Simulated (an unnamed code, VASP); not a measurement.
Two plane-wave programs on PdRuPt3

```
Ru Pd Pt
1.0
     4.14823    0.00000    0.00000
     0.00000    4.14823    0.00000
     0.00000    0.00000    4.14823
Ru Pd Pt
1 1 3
Direct
  0.50000 0.50000 0.50000
  0.00000 0.00000 0.00000
  0.00000 0.50000 0.50000
  0.50000 0.00000 0.50000
  0.50000 0.50000 0.00000
```

Change from the starting cell: species swapped into the Mn3ZnN type (Pm-3m, No. 221).

Alike in both runs: task relaxation of cell and atoms; functional PBE; k mesh 4 × 4 × 4; occupations gaussian, width 0.1 eV; no spin polarisation.

```csv
,VASP,unnamed code
version,VASP 6.6.1,unnamed code
potentials or method,"VASP PAW PBE potentials, release 64 (Ru_pv, Pd, Pt), cutoff 600 eV","scalar-relativistic, plane waves, PAW"
valence electrons in the cell,54,88
```

```tsv
	VASP	unnamed code	unnamed code less VASP
gap on the k mesh at the Fermi level, each at its own relaxed structure (eV)	none	none	-
relaxed volume (Å³/atom)	21.16	21.17	+0.011
relaxed cell length with the largest relative difference (Å)	4.730	4.731	+0.0008
```

A gap of «none» marks a metal or a gap that the smearing closes. VASP's potentials hold 54 valence electrons a cell and the unnamed code's 88, so a difference there can come from the potentials and not from the codes.

The k mesh is coarse, so the values compare programs but aren't converged. Neither program's run includes spin-orbit coupling. Noted on VASP's run: the volume moved by over 15 %.

Run times:

|  | VASP | unnamed code |
| --- | --- | --- |
| wall time | not given | 51 s |
| run on | 1 core | 1 thread |
| processor | AMD EPYC 7R13 (Zen 3) | Intel Xeon at 2.5 GHz (Skylake/Cascade Lake) |
| launch command | `mpirun -np 1 vasp_std > vasp.out` | `dft run input.yaml --threads 1 --pin off --max-ram 2560MiB --backend cpu --events-out ev --progress --plain --runs-dir out` |

Each time is that of a single run on a shared host, so it is rough. The unnamed code's time covers its whole relaxation, of 10 steps. The unnamed code was a development build.
